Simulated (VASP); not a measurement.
The system is SiB2.

```xyz
6
Lattice="2.9300 0.0000 0.0000 0.0000 4.7800 0.0000 0.0000 0.0000 4.1600" Properties=species:S:1:pos:R:3 pbc="T T T"
Si    1.4650    2.3900    0.6386
Si    0.0000    0.0000    3.5214
B     1.4650    3.3078    2.6291
B     1.4650    1.4722    2.6291
B     0.0000    0.9178    1.5309
B     0.0000    3.8622    1.5309
```

- Program: VASP 6.6.1
- Task: relaxation of cell and atoms
- Functional: PBE
- Potentials or basis: VASP PAW PBE potentials, release 64 (Si, B)
- Cutoff: 600 eV
- k mesh: 5 × 4 × 4
- Occupations: gaussian, width 0.2 eV
- Spin: no spin polarisation

At the start: pressure -14.5 GPa; volume 9.71 Å³/atom.

Where does the relaxation end?

Over 12 steps the energy falls by 91.7 meV/atom and the volume is 8.79 Å³/atom (-9.5 %); space group Pmmn (No. 59, to 0.1 Å) before and after.

The path:
```csv
step,energy change (eV),largest force (eV/Å),pressure (GPa),volume (Å³)
1,0.0000,0.7771,-14.49,58.26
2,-0.3290,1.0450,8.78,51.14
3,-0.3813,0.3813,0.94,52.91
4,-0.4579,0.5612,1.30,52.66
5,-0.4663,0.6522,1.67,52.56
6,-0.5138,0.2117,-1.86,53.17
7,-0.5174,0.3095,-3.07,53.41
8,-0.5383,0.2347,-0.89,52.84
9,-0.5384,0.2318,-0.82,52.82
10,-0.5481,0.1202,0.86,52.51
11,-0.5481,0.1253,0.89,52.50
12,-0.5503,0.0659,0.03,52.74
```

Final structure:
```
CELL_PARAMETERS angstrom
2.95468 0.00000 0.00000
0.00000 4.77157 0.00000
0.00000 0.00000 3.74049
ATOMIC_POSITIONS crystal
Si 0.50000 0.50000 0.13353
Si 0.00000 0.00000 0.86647
B 0.50000 0.69764 0.61626
B 0.50000 0.30236 0.61626
B 0.00000 0.19764 0.38374
B 0.00000 0.80236 0.38374
```

Caveat: the k points lie up to 0.43 Å⁻¹ apart in the final cell, too coarse for converged energies and pressures of a metal; the relaxation stopped at a loose force limit of 0.08 eV/Å, so its end isn't a converged minimum.

The PBE cell relaxation behind this (6 atoms in its input) took 2.8 min (wall time) on one MPI rank of virtual AMD Turin. The command was `mpirun -np 1 vasp_std > vasp.out`. The host was shared with other jobs.
